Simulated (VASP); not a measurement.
# Ca2SbP2 (Cmc2_1) in VASP: single point with PBE

Aim: the single point of Ca2SbP2 with PBE.

All numbers are computed with VASP 6.6.1; they aren't measurements. Logs are shortened: lines on timing, memory, paths and dates and some standing lists are left out, and cuts for length are marked.

## Step 1: The cell of the first run

The structure is orthorhombic, space group Cmc2_1 (No. 36). Conventional cell: a = 4.203 Å, b = 16.023 Å, c = 7.346 Å, α = 90.00°, β = 90.00°, γ = 90.00°. Within 4.5 Å of Ca (site symmetry m) lie 6 P at 2.97 to 4.48 Å and 3 Sb at 3.48 to 3.61 Å and 8 Ca at 3.65 to 4.47 Å. Ca (site symmetry m) has 6 P at 2.92 to 3.65 Å and 4 Sb at 3.15 to 3.46 Å and 6 Ca at 3.65 to 4.20 Å within 4.3 Å. Sb (site symmetry m) has 4 P at 2.47 to 2.71 Å and 2 Ca at 3.15 Å within 3.3 Å. Within 3.5 Å of P (site symmetry m) lie 2 Sb at 2.63 to 2.71 Å and 6 Ca at 3.00 to 3.14 Å. Within 3.3 Å of P (site symmetry m) lie 2 Sb at 2.47 Å and 4 Ca at 2.92 to 3.03 Å.

## Step 2: Single point, PBE

The input, INCAR:

```
PREC = Accurate
ENCUT = 500
EDIFF = 1E-6
ISMEAR = -1
SIGMA = 0.1
LREAL = F
LASPH = T
NELM = 120
ALGO = Normal
ISIF = 2
LWAVE = F
LCHARG = T
GGA = PE
LELF = T
LVHAR = T
NBANDS = 46
GGA_COMPAT = F
```

The input, KPOINTS:

```
Automatic mesh
0
Gamma
  8 8 5
```

The input, POSCAR:

```
Ca2SbP2
1.0
    4.2033210000      0.0000000000      0.0000000000
    2.1016600000     -8.0113320000      0.0000000000
    0.0000000000      0.0000000000     -7.3455740000
Ca Sb P
4 2 4
Direct
    0.7053500000      0.5893000000      0.5326500000
    0.2946500000      0.4107000000      0.0326500000
    0.5354200000      0.9291600000      0.2022300000
    0.4645800000      0.0708400000      0.7022300000
    0.9059300000      0.1881400000      0.3500300000
    0.0940700000      0.8118600000      0.8500300000
    0.9393600000      0.1212800000      0.9999000000
    0.0606400000      0.8787200000      0.4999000000
    0.6672700000      0.6654600000      0.9285000000
    0.3327300000      0.3345400000      0.4285000000
```

Potentials or basis: VASP PAW PBE potentials, release 64 (Ca_sv, Sb, P).

On the command line:

```bash
$ cat potpaw_PBE.64/Ca_sv/POTCAR potpaw_PBE.64/Sb/POTCAR potpaw_PBE.64/P/POTCAR > POTCAR
$ mpirun -np 1 vasp_std > vasp.out
```

OUTCAR:

```text
PREC = Accurate
   ENCUT = 500
   EDIFF = 1E-6
   ISMEAR = -1
   LREAL = F
   LASPH = T
   NELM = 120
   ISIF = 2
   GGA = PE

 ion  position               nearest neighbor table
   1  0.705  0.589  0.533-   9 2.97  10 3.03  10 3.03
   2  0.295  0.411  0.033-  10 2.97   9 3.03   9 3.03
   3  0.535  0.929  0.202-   9 2.92   7 3.00   7 3.00   8 3.06   8 3.06   5 3.15   5 3.15   6 3.46
                             6 3.46
   4  0.465  0.071  0.702-  10 2.92   8 3.00   8 3.00   7 3.06   7 3.06   6 3.15   6 3.15   5 3.46
                             5 3.46
   5  0.906  0.188  0.350-  10 2.47  10 2.47   7 2.63   8 2.71   3 3.15   3 3.15   4 3.46   4 3.46

   6  0.094  0.812  0.850-   9 2.47   9 2.47   8 2.63   7 2.71   4 3.15   4 3.15   3 3.46   3 3.46

   7  0.939  0.121  1.000-   5 2.63   6 2.71   3 3.00   3 3.00   4 3.06   4 3.06
   8  0.061  0.879  0.500-   6 2.63   5 2.71   4 3.00   4 3.00   3 3.06   3 3.06
   9  0.667  0.665  0.928-   6 2.47   6 2.47   3 2.92   1 2.97   2 3.03   2 3.03
  10  0.333  0.335  0.428-   5 2.47   5 2.47   4 2.92   2 2.97   1 3.03   1 3.03

  LATTYP: Found a base centered orthorhombic cell.
 ALAT       =     4.2033210000
 B/A-ratio  =     3.8119058716
 C/A-ratio  =     1.7475643664

  Lattice vectors:

 A1 = (   2.1016610000,   8.0113320000,   0.0000000000)
 A2 = (   2.1016600000,  -8.0113320000,   0.0000000000)
 A3 = (   0.0000000000,   0.0000000000,  -7.3455740000)

Analysis of symmetry for initial positions (statically):
=====================================================================
 Subroutine PRICEL returns:
 Original cell was already a primitive cell.

 Routine SETGRP: Setting up the symmetry group for a
 base centered orthorhombic supercell.

 Subroutine GETGRP returns: Found  4 space group operations
 (whereof  2 operations were pure point group operations)
 out of a pool of  8 trial point group operations.

The static configuration has the point symmetry C_1h.
 The point group associated with its full space group is C_2v.

Analysis of symmetry for dynamics (positions and initial velocities):
=====================================================================
 Subroutine PRICEL returns:
 Original cell was already a primitive cell.

 Routine SETGRP: Setting up the symmetry group for a
 base centered orthorhombic supercell.

 Subroutine GETGRP returns: Found  4 space group operations
 (whereof  2 operations were pure point group operations)
 out of a pool of  8 trial point group operations.

The dynamic configuration has the point symmetry C_1h.
 The point group associated with its full space group is C_2v.

 Subroutine INISYM returns: Found  4 space group operations
 (whereof  2 operations are pure point group operations),
 and found     1 'primitive' translations

----------------------------------------------------------------------------------------

                                     Primitive cell

  volume of cell :     247.3563

  direct lattice vectors                    reciprocal lattice vectors
     4.203321000  0.000000000  0.000000000     0.237907122  0.062411579  0.000000000
     2.101660000 -8.011332000  0.000000000     0.000000000 -0.124823188  0.000000000
     0.000000000  0.000000000 -7.345574000     0.000000000  0.000000000 -0.136136400

  length of vectors
     4.203321000  8.282416023  7.345574000     0.245957321  0.124823188  0.136136400

  position of ions in fractional coordinates (direct lattice)
     0.705350000  0.589300000  0.532650000
     0.294650000  0.410700000  0.032650000
     0.535420000  0.929160000  0.202230000
     0.464580000  0.070840000  0.702230000
     0.905930000  0.188140000  0.350030000
     0.094070000  0.811860000  0.850030000
     0.939360000  0.121280000  0.999900000
     0.060640000  0.878720000  0.499900000
     0.667270000  0.665460000  0.928500000
     0.332730000  0.334540000  0.428500000

  ion indices of the primitive-cell ions
   primitive index   ion index
                 1           1
                 2           2
                 3           3
                 4           4
                 5           5
                 6           6
                 7           7
                 8           8
                 9           9
                10          10

----------------------------------------------------------------------------------------

 KPOINTS: Automatic mesh

Automatic generation of k-mesh.
 Grid dimensions read from file:
 generate k-points for:    8    8    5

 Generating k-lattice:

  Cartesian coordinates                     Fractional coordinates (reciprocal lattice)
     0.029738390  0.007801447  0.000000000     0.125000000  0.000000000  0.000000000
     0.000000000 -0.015602898  0.000000000     0.000000000  0.125000000  0.000000000
     0.000000000  0.000000000 -0.027227280     0.000000000  0.000000000  0.200000000

  Length of vectors
     0.030744665  0.015602898  0.027227280

  Shift w.r.t. Gamma in fractional coordinates (k-lattice)
     0.000000000  0.000000000  0.000000000

 Subroutine IBZKPT returns following result:
 ===========================================

 Found     63 irreducible k-points:

 Following reciprocal coordinates:
            Coordinates               Weight
  0.000000  0.000000  0.000000      1.000000
  0.125000  0.000000  0.000000      4.000000
  0.250000  0.000000  0.000000      4.000000
  0.375000 -0.000000  0.000000      4.000000
  0.500000  0.000000  0.000000      2.000000
  0.000000  0.125000  0.000000      2.000000
[... 16 lines left out ...]
  0.125000  0.000000  0.200000      8.000000
  0.250000  0.000000  0.200000      8.000000
 [... further k-points ...]
   k-points           NKPTS =     63   k-points in BZ     NKDIM =     63   number of bands    NBANDS=     46
   number of dos      NEDOS =    301   number of ions     NIONS =     10
   total plane-waves  NPLWV = 103680
   dimension x,y,z NGX =    32 NGY =   60 NGZ =   54
   dimension x,y,z NGXF=    64 NGYF=  120 NGZF=  108
   ions per type =               4   2   4
   NGX,Y,Z   is equivalent  to a cutoff of  12.66, 12.04, 12.22 a.u.
   NGXF,Y,Z  is equivalent  to a cutoff of  25.31, 24.09, 24.44 a.u.
 SYSTEM =  unknown system
   PREC   = accura    normal or accurate (medium, high low for compatibility)
   ISTART =      0    job   : 0-new  1-cont  2-samecut
   ICHARG =      2    charge: 1-file 2-atom 10-const
   ISPIN  =      1    spin polarized calculation?
   LNONCOLLINEAR =      F non collinear calculations
   LSORBIT =      F    spin-orbit coupling
   LASPH  =      T    aspherical Exc in radial PAW
   ENCUT  =  500.0 eV  36.75 Ry    6.06 a.u.   7.66 15.10 13.39*2*pi/ulx,y,z
   NELM   =    120;   NELMIN=  2; NELMDL= -5     # of ELM steps
   EDIFF  = 0.1E-05   stopping-criterion for ELM
   LREAL  =      F    real-space projection
   EDIFFG = 0.1E-04   stopping-criterion for IOM
   NSW    =      0    number of steps for IOM
   IBRION =     -1    ionic relax: 0-MD 1-quasi-New 2-CG
   NFREE  =      0    steps in history (QN), initial steepest desc. (CG)
   ISIF   =      2    stress and relaxation
   ISYM   =      2    0-nonsym 1-usesym 2-fastsym
   POTIM  = 0.5000    time-step for ionic-motion
   TEBEG  =    0.0;   TEEND  =   0.0 temperature during run
   PSTRESS=    0.0 pullay stress
   NELECT =      70.0000    total number of electrons
   NUPDOWN=      -1.0000    fix difference up-down
   EMIN   =  10.00;   EMAX   =-10.00  energy-range for DOS
   EFERMI =   0.00;   METHOD = LEGACY
   ISMEAR =    -1;   SIGMA  =   0.10  broadening in eV -4-tet -1-fermi 0-gaus
   EFERMI_NEDOS =   21; number of points for ismear=-14 and -15
   IALGO  =     38    algorithm
   IMIX   =      4    mixing-type and parameters
     AMIX     =   0.40;   BMIX     =  1.00
     AMIX_MAG =   1.60;   BMIX_MAG =  1.00
  volume/ion in A,a.u.               =      24.74       166.92
  Fermi-wavevector in a.u.,A,eV,Ry     =   1.074814  2.031103 15.717782  1.155224
  Thomas-Fermi vector in A             =   2.210652
   LORBIT       =      0    0 simple, 1 ext, 2 COOP (PROOUT), +10 PAW based schemes
   GGA     = PE    functional components
   LHFCALC =     F    Hartree Fock is set to
   AEXX    =    0.0000 exact exchange contribution
   IVDW    =     0    specifies the selected vdW correction
   LEPSILON=     F    determine dielectric tensor
   LRPA    =     F    only Hartree local field effects (RPA)
 non-spin polarized calculation
  energy-cutoff  :      500.00
  volume of cell :      247.36
 maximum number of plane-waves:      6309
   NGX = 15   NGY = 31   NGZ = 27

 number of electron      70.0000001 magnetization

 Free energy of the ion-electron system (eV)
  ---------------------------------------------------
  ext. energy  EPLUGINS =         0.00000000
  ---------------------------------------------------
  free energy    TOTEN  =       -41.92759911 eV

  energy without entropy =      -41.76597812  energy(sigma->0) =      -41.84678862

 E-fermi :   5.9863     XC(G=0):  -9.3288

 val. band max:        5.9782789423   @ k =   0.5000   0.1250   0.4000
 cond. band min:       5.9879993104   @ k =  -0.3750   0.1250   0.0000
 fundamental gap:      0.0097203681
 Fermi energy:         5.9863271258

 k-point     1 :       0.0000    0.0000    0.0000
  band No.  band energies     occupation
      1     -36.0067      2.00000
      2     -36.0051      2.00000
      3     -35.6088      2.00000
      4     -35.6021      2.00000
      5     -17.0964      2.00000
      6     -17.0784      2.00000
[... 38 lines left out ...]
     45       8.2113      0.00000
     46       8.6065      0.00000

 k-point     2 :       0.1250    0.0000    0.0000
  band No.  band energies     occupation
      1     -36.0064      2.00000
      2     -36.0049      2.00000
      3     -35.6085      2.00000
      4     -35.6018      2.00000
      5     -17.0950      2.00000
      6     -17.0784      2.00000
[... 38 lines left out ...]
     45       8.0015      0.00000
     46       8.4469      0.00000

 k-point     3 :       0.2500    0.0000    0.0000
  band No.  band energies     occupation
      1     -36.0055      2.00000
      2     -36.0044      2.00000
      3     -35.6077      2.00000
      4     -35.6011      2.00000
      5     -17.0914      2.00000
      6     -17.0786      2.00000
[... 38 lines left out ...]
     45       8.3103      0.00000
     46       8.4151      0.00000

 k-point     4 :       0.3750   -0.0000    0.0000
  band No.  band energies     occupation
      1     -36.0046      2.00000
      2     -36.0040      2.00000
      3     -35.6069      2.00000
      4     -35.6003      2.00000
      5     -17.0868      2.00000
      6     -17.0798      2.00000
[... 920 lines left out ...]
     45       8.2170      0.00000
     46       8.6808      0.00000

 k-point    23 :       0.1250    0.0000    0.2000
  band No.  band energies     occupation
      1     -36.0062      2.00000
      2     -36.0050      2.00000
      3     -35.6079      2.00000
      4     -35.6024      2.00000
      5     -17.0936      2.00000
      6     -17.0802      2.00000
[... 38 lines left out ...]
     45       8.0403      0.00000
     46       8.4615      0.00000

 k-point    24 :       0.2500    0.0000    0.2000
  band No.  band energies     occupation
      1     -36.0054      2.00000
      2     -36.0045      2.00000
      3     -35.6071      2.00000
      4     -35.6017      2.00000
      5     -17.0904      2.00000
      6     -17.0801      2.00000
[... 38 lines left out ...]
     45       8.3516      0.00000
     46       8.4393      0.00000

 [... further k-points ...]
[... 5 lines left out ...]
  --------------------------------------------------------------------------------------
  -------------------------------------------------------------------------------------
  Total       12.1651196      7.9874422      8.2468730      0.0000005      0.0000000      0.0000000
  in kB       78.7959577     51.7362907     53.4166768      0.0000032      0.0000000      0.0000000
  external PRESSURE =      61.3163084 kB  Pullay stress =       0.0000000 kB

 VOLUME and BASIS-vectors are now :
 -----------------------------------------------------------------------------
  energy-cutoff  :      500.00
  volume of cell :      247.36
      direct lattice vectors                 reciprocal lattice vectors
     4.203321000  0.000000000  0.000000000     0.237907122  0.062411579  0.000000000
     2.101660000 -8.011332000  0.000000000     0.000000000 -0.124823188  0.000000000
     0.000000000  0.000000000 -7.345574000     0.000000000  0.000000000 -0.136136400

 POSITION                                       TOTAL-FORCE (eV/Angst)
 -----------------------------------------------------------------------------------
      4.20332     -4.72108     -3.91262        -0.000000     -0.034523     -0.244994
      2.10166     -3.29025     -0.23983         0.000000      0.034523     -0.244994
      4.20332     -7.44381     -1.48550         0.000000      0.254753      0.236279
      2.10166     -0.56752     -5.15828        -0.000000     -0.254753      0.236279
      4.20332     -1.50725     -2.57117        -0.000000     -0.654963      0.150532
      2.10166     -6.50408     -6.24396         0.000000      0.654963      0.150532
      4.20332     -0.97161     -7.34484        -0.000000     -0.951349      0.492629
      2.10166     -7.03972     -3.67205         0.000000      0.951349      0.492629
      4.20332     -5.33122     -6.82037         0.000000      1.392060     -0.634445
      2.10166     -2.68011     -3.14758        -0.000000     -1.392060     -0.634445
 -----------------------------------------------------------------------------------
    total drift:                                0.000000      0.000000     -0.000259

  FREE ENERGIE OF THE ION-ELECTRON SYSTEM (eV)
  ---------------------------------------------------
  free  energy   TOTEN  =       -41.9275991060 eV

  energy  without entropy=      -41.7659781242  energy(sigma->0) =      -41.84678862
```

Run time: 22 min. Hardware: 1 thread of Oxide Virtual Turin-like, shared host; peak memory 0.66 GiB.

Results:

```yaml
Free_energy: -41.9276 eV
Pressure: 6.1 GPa
Largest_force: 1.530 eV/Å
Band_gap_on_the_k_mesh: zero (bands 35 and 36 overlap by 0.85 eV)
```

Forces on the atoms (eV/Å):
```
Ca   0.000 -0.035 -0.245
Ca   0.000  0.035 -0.245
Ca   0.000  0.255  0.236
Ca   0.000 -0.255  0.236
Sb   0.000 -0.655  0.151
Sb   0.000  0.655  0.151
P    0.000 -0.951  0.493
P    0.000  0.951  0.493
P    0.000  1.392 -0.634
P    0.000 -1.392 -0.634
```

Caveat: the cell stands under pressure; spin-orbit coupling is left out, which moves the levels of the heavy elements; forces of over 1 eV/Å act on the atoms, so gaps and moduli don't describe the material at rest.
